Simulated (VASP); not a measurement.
A run of VASP 6.6.1 is set up as follows.

File INCAR:

```
PREC     = Accurate       # precision mode
ENCUT    = 500            # plane-wave cutoff, eV
EDIFF    = 1E-6           # SCF threshold, eV
ISMEAR   = 0              # smearing method
SIGMA    = 0.01           # smearing width, eV
LREAL    = False          # projectors in reciprocal space
LASPH    = True           # aspherical terms in the spheres
NELM     = 120            # most SCF steps
ALGO     = Normal         # electronic algorithm
ISIF     = 2              # what is computed and relaxed
LWAVE    = False          # write WAVECAR
LCHARG   = False          # write CHGCAR
GGA      = PS             # functional
NBANDS   = 36             # bands
GGA_COMPAT= False
```

KPOINTS

```
Automatic mesh
0
Gamma
  6 6 2
```

File POSCAR:

```
HgTe
1.0
    4.5086205625     -0.0000027912      0.0000000000
   -2.2543078640      3.9045813388      0.0000000000
    0.0000000000      0.0000000000     10.1761391841
Hg Te
3 3
Direct
    0.6490132921      0.6490132921      0.0000000000
    0.3509867079      0.0000000000      0.6666666667
    0.0000000000      0.3509867079      0.3333333333
    0.5413708971      0.5413708971      0.5000000000
    0.4586291029      0.0000000000      0.1666666667
    0.0000000000      0.4586291029      0.8333333333
```

Potentials or basis: VASP PAW PBE potentials, release 64 (Hg, Te).

Command:

```console
$ cat potpaw_PBE.64/Hg/POTCAR potpaw_PBE.64/Te/POTCAR > POTCAR
$ mpirun -np 1 vasp_std > vasp.out
```

Problem. Estimate the band gap on the k mesh.

Solution. 0.38 eV, indirect (least direct gap 0.60 eV).

Problem. What does it give for the largest force?

Solution. 0.037 eV/Å.

Problem. Predict the pressure.

Solution. 0.2 GPa.

Forces on the atoms (eV/Å):
```
Hg  -0.003 -0.005  0.000
Hg   0.006  0.000  0.000
Hg  -0.003  0.005  0.000
Te   0.018  0.032  0.000
Te  -0.037  0.000  0.000
Te   0.018 -0.032  0.000
```

Caveat: the PAW data sets were made with another functional, which shifts forces and pressure a little; spin-orbit coupling is left out, which moves the levels of the heavy elements. A k mesh can miss the band edges.

Cost: the PBEsol single point behind this (6 atoms in its input) took 2 min on one MPI rank of Intel Xeon 6975P-C. The host was shared with other jobs, which can slow a run.
